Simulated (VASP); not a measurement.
# Ni (Fm-3m) in VASP: further runs, part 2 of 2

VASP 6.6.1. The steps go on from the part before.

## (4) Single point, PBE, collinear spin, ferromagnetic start (volume scaled by 1.02)

INCAR reads:

```
SYSTEM = Ni
ALGO     = Normal         ! electronic algorithm
EDIFF    = 1E-7           ! SCF threshold, eV
ENCUT    = 520            ! plane-wave cutoff, eV
GGA      = PE             ! functional
ISIF     = 2              ! what is computed and relaxed
ISMEAR   = -1             ! smearing method
ISPIN    = 2              ! spin polarisation
LASPH    = .TRUE.         ! aspherical terms in the spheres
LCHARG   = .FALSE.        ! write CHGCAR
LMAXMIX  = 4              ! l up to which the mixer works
LORBIT   = 11             ! projections on sites
LREAL    = .FALSE.        ! projectors in reciprocal space
LWAVE    = .FALSE.        ! write WAVECAR
MAGMOM   = 1.5            ! initial moments
NBANDS   = 15             ! bands
NELM     = 150            ! most SCF steps
PREC     = Accurate       ! precision mode
SIGMA    = 0.05           ! smearing width, eV
```

KPOINTS reads:

```
k-points
0
G
  18 18 18
  0 0 0
```

POSCAR reads:

```
Ni
1.0
    0.0000000000      1.7796586194      1.7796586194
    1.7796586194      0.0000000000      1.7796586194
    1.7796586194      1.7796586194      0.0000000000
Ni
1
Direct
    0.0000000000      0.0000000000      0.0000000000
```

Potentials or basis: VASP PAW PBE potentials, release 64 (Ni).

Launch:

```bash
cat potpaw_PBE.64/Ni/POTCAR > POTCAR
mpirun -np 1 vasp_std > vasp.out
```

OUTCAR:

```text
SYSTEM = Ni
   EDIFF = 1E-7
   ENCUT = 520
   GGA = PE
   ISIF = 2
   ISMEAR = -1
   ISPIN = 2
   LASPH = .TRUE.
   LORBIT = 11
   LREAL = .FALSE.
   NELM = 150
   PREC = Accurate

 ion  position               nearest neighbor table
   1  0.000  0.000  0.000-

  LATTYP: Found a face centered cubic cell.
 ALAT       =     3.5593172388

  Lattice vectors:

 A1 = (   0.0000000000,   1.7796586194,   1.7796586194)
 A2 = (   1.7796586194,   0.0000000000,   1.7796586194)
 A3 = (   1.7796586194,   1.7796586194,   0.0000000000)

Analysis of symmetry for initial positions (statically):
=====================================================================
 Subroutine PRICEL returns:
 Original cell was already a primitive cell.

 Routine SETGRP: Setting up the symmetry group for a
 face centered cubic supercell.

 Subroutine GETGRP returns: Found 48 space group operations
 (whereof 48 operations were pure point group operations)
 out of a pool of 48 trial point group operations.

The static configuration has the point symmetry O_h .

Analysis of symmetry for dynamics (positions and initial velocities):
=====================================================================
 Subroutine PRICEL returns:
 Original cell was already a primitive cell.

 Routine SETGRP: Setting up the symmetry group for a
 face centered cubic supercell.

 Subroutine GETGRP returns: Found 48 space group operations
 (whereof 48 operations were pure point group operations)
 out of a pool of 48 trial point group operations.

The dynamic configuration has the point symmetry O_h .

Analysis of structural, dynamic, and magnetic symmetry:
=====================================================================
 Subroutine PRICEL returns:
 Original cell was already a primitive cell.

 Routine SETGRP: Setting up the symmetry group for a
 face centered cubic supercell.

 Subroutine GETGRP returns: Found 48 space group operations
 (whereof 48 operations were pure point group operations)
 out of a pool of 48 trial point group operations.

The overall configuration has the point symmetry O_h .

[... 150 lines left out ...]
 spin component 1

 k-point     1 :       0.0000    0.0000    0.0000
  band No.  band energies     occupation
      1       0.1184      1.00000
      2       6.5395      1.00000
      3       6.5395      1.00000
      4       6.5395      1.00000
      5       7.6630      1.00000
      6       7.6630      1.00000
      7      32.3040      0.00000
      8      35.8898      0.00000
      9      35.8898      0.00000
     10      35.8898      0.00000
     11      38.7209      0.00000
     12      38.7209      0.00000
     13      38.7209      0.00000
     14      41.7623      0.00000
[... 403 lines left out ...]
      4       6.8024      1.00000
      5       7.5670      1.00000
      6       7.8616      1.00000
      7      23.4829      0.00000
      8      30.4588      0.00000
      9      33.8776      0.00000
     10      35.7001      0.00000
     11      38.1013      0.00000
     12      38.4701      0.00000
     13      42.7139      0.00000
     14      43.5516      0.00000
     15      46.4781      0.00000

 [... further k-points ...]

 spin component 2

 k-point     1 :       0.0000    0.0000    0.0000
  band No.  band energies     occupation
      1       0.0797      1.00000
      2       7.2907      1.00000
      3       7.2907      1.00000
      4       7.2907      1.00000
      5       8.2400      1.00000
      6       8.2400      1.00000
      7      32.1353      0.00000
      8      35.8720      0.00000
      9      35.8720      0.00000
     10      35.8720      0.00000
     11      38.8154      0.00000
     12      38.8154      0.00000
     13      38.8154      0.00000
     14      41.6357      0.00000
[... 403 lines left out ...]
      4       7.5018      1.00000
      5       8.2017      1.00000
      6       8.5112      0.99941
      7      23.6073      0.00000
      8      30.4723      0.00000
      9      33.8285      0.00000
     10      35.7792      0.00000
     11      38.1276      0.00000
     12      38.4370      0.00000
     13      42.7059      0.00000
     14      43.6505      0.00000
     15      46.6078      0.00000

 [... further k-points ...]
[... 5 lines left out ...]
  --------------------------------------------------------------------------------------
  -------------------------------------------------------------------------------------
  Total       -0.4466506     -0.4466506     -0.4466506      0.0000000      0.0000000     -0.0000000
  in kB      -63.4802144    -63.4802144    -63.4802144      0.0000000      0.0000000     -0.0000000
  external PRESSURE =     -63.4802144 kB  Pullay stress =       0.0000000 kB

 VOLUME and BASIS-vectors are now :
 -----------------------------------------------------------------------------
  energy-cutoff  :      520.00
  volume of cell :       11.27
      direct lattice vectors                 reciprocal lattice vectors
     0.000000000  1.779658619  1.779658619    -0.280952759  0.280952759  0.280952759
     1.779658619  0.000000000  1.779658619     0.280952759 -0.280952759  0.280952759
     1.779658619  1.779658619  0.000000000     0.280952759  0.280952759 -0.280952759

 POSITION                                       TOTAL-FORCE (eV/Angst)
 -----------------------------------------------------------------------------------
      0.00000      0.00000      0.00000         0.000000     -0.000000     -0.000000
 -----------------------------------------------------------------------------------
    total drift:                               -0.000000     -0.000000     -0.000000

  FREE ENERGIE OF THE ION-ELECTRON SYSTEM (eV)
  ---------------------------------------------------
  free  energy   TOTEN  =        -5.4706626031 eV

  energy  without entropy=       -5.4563961577  energy(sigma->0) =       -5.46352938

 total charge

# of ion       s       p       d       tot
------------------------------------------
    1        0.482   0.467   8.300   9.249

 magnetization (x)

# of ion       s       p       d       tot
------------------------------------------
    1       -0.007  -0.024   0.667   0.636
```

OSZICAR:

```text
N       E                     dE             d eps       ncg     rms          rms(c)
DAV:   1     0.328945727761E+02    0.32895E+02   -0.42146E+03 12420   0.852E+02
DAV:   2    -0.502629005602E+01   -0.37921E+02   -0.35032E+02 13331   0.160E+02
DAV:   3    -0.643518966345E+01   -0.14089E+01   -0.13925E+01 14157   0.306E+01
DAV:   4    -0.644422222287E+01   -0.90326E-02   -0.90310E-02 14355   0.231E+00
DAV:   5    -0.644434684179E+01   -0.12462E-03   -0.12462E-03 14540   0.244E-01    0.999E+00
DAV:   6    -0.586853901309E+01    0.57581E+00   -0.13916E+01 16887   0.416E+01    0.649E+00
DAV:   7    -0.548552211539E+01    0.38302E+00   -0.27448E+00 15866   0.162E+01    0.173E+00
DAV:   8    -0.547435361167E+01    0.11169E-01   -0.20950E-02 13713   0.891E-01    0.931E-01
DAV:   9    -0.547140344042E+01    0.29502E-02   -0.20541E-03 18567   0.280E-01    0.296E-01
DAV:  10    -0.547065742215E+01    0.74602E-03   -0.12053E-03 18082   0.206E-01    0.407E-02
DAV:  11    -0.547066131503E+01   -0.38929E-05   -0.18594E-05 15109   0.286E-02    0.267E-02
DAV:  12    -0.547066254529E+01   -0.12303E-05   -0.12751E-06 16352   0.774E-03    0.707E-03
DAV:  13    -0.547066260307E+01   -0.57785E-07   -0.24525E-07 14873   0.558E-03
   1 F= -.54706626E+01 E0= -.54635294E+01  d E =-.142664E-01  mag=     0.6214
```

Run time: 63 s. Hardware: 1 thread of AMD EPYC 7R13 (Zen 3), shared host; peak memory 0.14 GiB.

What came out:

```
Free energy                                           : -5.4707 eV
Pressure                                              : -6.3 GPa
Net moment                                            : 0.62 μB per cell
Site moments                                          : Ni +0.64 μB
Valence electrons inside the program's atomic spheres : Ni 9.25
```

Caveat: the cell differs from its parent crystal (volume scaled by 1.02).

## (5) Single point, PBE, collinear spin, ferromagnetic start (volume scaled by 1.04)

INCAR reads:

```
PREC = Accurate
ENCUT = 520
EDIFF = 1E-7
ISMEAR = -1
SIGMA = 0.05
LREAL = F
LASPH = T
NELM = 150
ALGO = Normal
ISIF = 2
LWAVE = F
LCHARG = T
ISPIN = 2
MAGMOM = 1.5
LORBIT = 11
LMAXMIX = 4
GGA = PE
LELF = T
LVHAR = T
NBANDS = 15
```

KPOINTS reads:

```
regular mesh
0
Gamma
  18 18 18
```

POSCAR reads:

```
Ni
1.0
    0.0000000000      1.7912151680      1.7912151680
    1.7912151680      0.0000000000      1.7912151680
    1.7912151680      1.7912151680      0.0000000000
Ni
1
Direct
    0.0000000000      0.0000000000      0.0000000000
```

Launch:

```bash
cat potpaw_PBE.64/Ni/POTCAR > POTCAR
mpirun -np 1 vasp_std > vasp.out
```

It took 70 s on 1 thread of AMD EPYC 7R13 (Zen 3), shared host; peak memory 0.14 GiB.

The run converged. Its results:

```
Free energy                                           : -5.4598 eV
Pressure                                              : -9.4 GPa
Net moment                                            : 0.62 μB per cell
Site moments                                          : Ni +0.64 μB
Valence electrons inside the program's atomic spheres : Ni 9.22
```

Levels at points of the mesh, in eV from the Fermi level:
Spin up:
```
           k point  band 3  band 4  band 5  band 6  band 7  band 8
(0.00, 0.00, 0.00)   -2.30   -2.30   -1.21   -1.21   23.25   26.69
(0.50, 0.00, 0.00)   -2.27   -0.61   -0.61   -0.19    5.28   21.77
(0.50, 0.50, 0.00)   -0.55   -0.50   -0.50    2.42    8.74   14.32
```
Spin down:
```
           k point  band 1  band 2  band 3  band 4  band 5  band 6  band 7  band 8  band 9  band 10
(0.00, 0.00, 0.00)   -8.67   -1.54   -1.54   -1.54   -0.63   -0.63   23.08   26.67   26.67    26.67
(0.50, 0.00, 0.00)   -4.11   -1.66   -1.66   -0.26    0.14    0.14    5.70   21.62   23.81    23.81
(0.50, 0.50, 0.00)   -3.98   -3.30    0.05    0.36    0.36    2.37    8.98   14.32   14.32    19.20
```

Caveat: the cell differs from its parent crystal (volume scaled by 1.04).

## (6) Single point, PBE

This run uses another cell than the first one, of 11.05 Å³/atom, 1.042 times its volume.

INCAR reads:

```
SYSTEM = Ni
ALGO = Normal
EDIFF = 1E-6
ENCUT = 520
GGA = PE
ISIF = 2
ISMEAR = -1
LASPH = .TRUE.
LCHARG = .FALSE.
LREAL = .FALSE.
LWAVE = .FALSE.
NBANDS = 11
NELM = 80
PREC = Accurate
SIGMA = 0.05
```

KPOINTS reads:

```
k-points
0
G
  18 18 18
  0 0 0
```

POSCAR reads:

```
Ni
1.0
    0.0000000000      1.7679500000      1.7679500000
    1.7679500000      0.0000000000      1.7679500000
    1.7679500000      1.7679500000      0.0000000000
Ni
1
Direct
    0.0000000000      0.0000000000      0.0000000000
```

Potentials or basis: VASP PAW PBE potentials, release 64 (Ni).

Launch:

```bash
cat potpaw_PBE.64/Ni/POTCAR > POTCAR
mpirun -np 1 vasp_std > vasp.out
```

It took 9.6 s on 1 thread of Intel Xeon 6975P-C (Granite Rapids), shared host; peak memory 0.14 GiB.

The run converged. Its results:

```yaml
Free_energy: -5.4259 eV
Pressure: -3.9 GPa
Band_gap_on_the_k_mesh: zero (band 5 reaches 9.13 eV, above the bottom of band 6 at 8.20 eV)
```

Levels at points of the mesh, in eV from the Fermi level:
```csv
k point,band 1,band 2,band 3,band 4,band 5,band 6,band 7,band 8,band 9,band 10
"(0.00, 0.00, 0.00)",-8.73,-1.81,-1.81,-1.81,-0.74,-0.74,23.69,27.50,27.50,27.50
"(0.50, 0.00, 0.00)",-4.33,-1.85,-1.85,-0.11,-0.02,-0.02,5.96,22.20,24.63,24.63
"(0.50, 0.50, 0.00)",-4.18,-3.60,-0.03,0.16,0.16,2.60,9.40,14.87,14.87,19.80
```

Caveat: the run has no spin polarisation. Spin polarisation is off, so any magnetic state and its effect on volume and gap are missing.

## (7) Overview

| spin | cell | gap on the mesh (eV) | pressure (GPa) | moment (μB) |
| --- | --- | --- | --- | --- |
| collinear, ferromagnetic start | a = 2.466 Å, angles 60.0°, 1 atom | none | 5.3 | 0.61 |
| collinear, ferromagnetic start | a = 2.483 Å, angles 60.0°, 1 atom | none | 1.0 | 0.62 |
| collinear, ferromagnetic start | a = 2.517 Å, angles 60.0°, 1 atom | none | -6.3 | 0.62 |
| collinear, ferromagnetic start | a = 2.533 Å, angles 60.0°, 1 atom | none | -9.4 | 0.62 |
| off | a = 2.500 Å, angles 60.0°, 1 atom | none | -3.9 | - |

Alike in all rows: task single point; level PBE; potentials or basis VASP PAW PBE potentials, release 64 (Ni); k mesh 18 × 18 × 18; cutoff (eV) 520; smearing fermi-dirac 0.05 eV.

Total energies depend on the potentials used, so only differences within one code and one set of settings carry meaning.
